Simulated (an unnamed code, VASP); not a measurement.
MnO: VASP beside the unnamed code

File INCAR:

```
PREC = Accurate
ENCUT = 520
EDIFF = 1E-8
ISMEAR = -1
SIGMA = 0.05
LREAL = F
LASPH = T
NELM = 200
ALGO = Normal
ISIF = 2
LWAVE = F
LCHARG = F
ISPIN = 2
MAGMOM = 4 0
LORBIT = 11
LMAXMIX = 4
GGA = CA
LEFG = T
NBANDS = 20
GGA_COMPAT = F
```

The input KPOINTS:

```
Automatic mesh
0
Gamma
  16 16 16
```

The input POSCAR:

```
MnO
1.0
    0.0000000000      2.2220000000      2.2442200000
    2.2220000000      0.0000000000      2.2442200000
    2.2220000000      2.2220000000      0.0000000000
Mn O
1 1
Direct
    0.0000000000      0.0000000000      0.0000000000
    0.5000000000      0.5000000000      0.5000000000
```

Input for the unnamed code:

```yaml
crystal:
  lattice:
    - [0.0, 2.222, 2.24422]
    - [2.222, 0.0, 2.24422]
    - [2.222, 2.222, 0.0]
  atoms:
    - { symbol: Mn, position: [0.0, 0.0, 0.0], spin: 4.0 }
    - { symbol: O, position: [0.5, 0.5, 0.5] }
magnetization:
  spin_polarized: true
kpoints:
  mp_grid: { grid: [16, 16, 16] }
scf:
  occupations: { method: fermi_dirac, width: 0.05 }
hamiltonian:
  xc: lda
  pseudopotentials: { kind: paw }
output:
  forces: true
  stress: true
  eigenvalues: true
  efg: { contact_densities: true }
```

Change from the starting cell: zz strain of +1 %, PAW files.

Alike in both runs: task electric field gradients; functional LDA; k mesh 16 × 16 × 16; occupations fermi-dirac, width 0.05 eV; collinear spin.

|  | VASP | unnamed code |
| --- | --- | --- |
| version | VASP 6.6.1 | unnamed code |
| potentials or method | VASP PAW LDA potentials, release 64 (Mn_pv, O) | PAW with the unnamed code's default frozen-core files, scalar-relativistic |
| plane-wave cutoff (eV) | 520 | 420 |
| valence electrons in the cell | 19 | 21 |

VASP gave:

```
pressure (GPa)                                                : -17.8
traceless stress, the component that is largest in VASP (GPa) : 0.33
net moment per atom (μB)                                      : 2.28
size of the moment on the site where the two differ most (μB) : 4.15
size of Vzz on the site where it differs most (V/Å²)          : 1.5
```

Q: What did the unnamed code give for the same quantities?

A: Pressure (GPa): -17.0; traceless stress, the component that is largest in VASP (GPa): 0.33; net moment per atom (μB): 2.31; size of the moment on the site where the two differ most (μB): 3.93; size of Vzz on the site where it differs most (V/Å²): 1.6.

LDA's correlation is that of Perdew and Zunger in VASP and of Perdew and Wang (1992) in the unnamed code. Site moments also hang on the region over which each program counts them. VASP's potentials hold 19 valence electrons a cell and the unnamed code's 21, so a difference there can come from the potentials and not from the codes.

Cost of the runs:

|  | VASP | unnamed code |
| --- | --- | --- |
| wall time | not given | 41 s |
| run on | 1 core | 1 thread |
| processor | Intel Xeon 8259CL | Arm Neoverse N1 |
| launch command | `mpirun -np 1 vasp_std > vasp.out` | `dft run input.yaml --threads 1 --pin off --max-ram 3072MiB --backend cpu --events-out ev --progress --plain --runs-dir out` |

Each time is that of a single run on a host shared with other jobs, which can slow it. A time includes anything else that the run computed. The unnamed code was a development build.
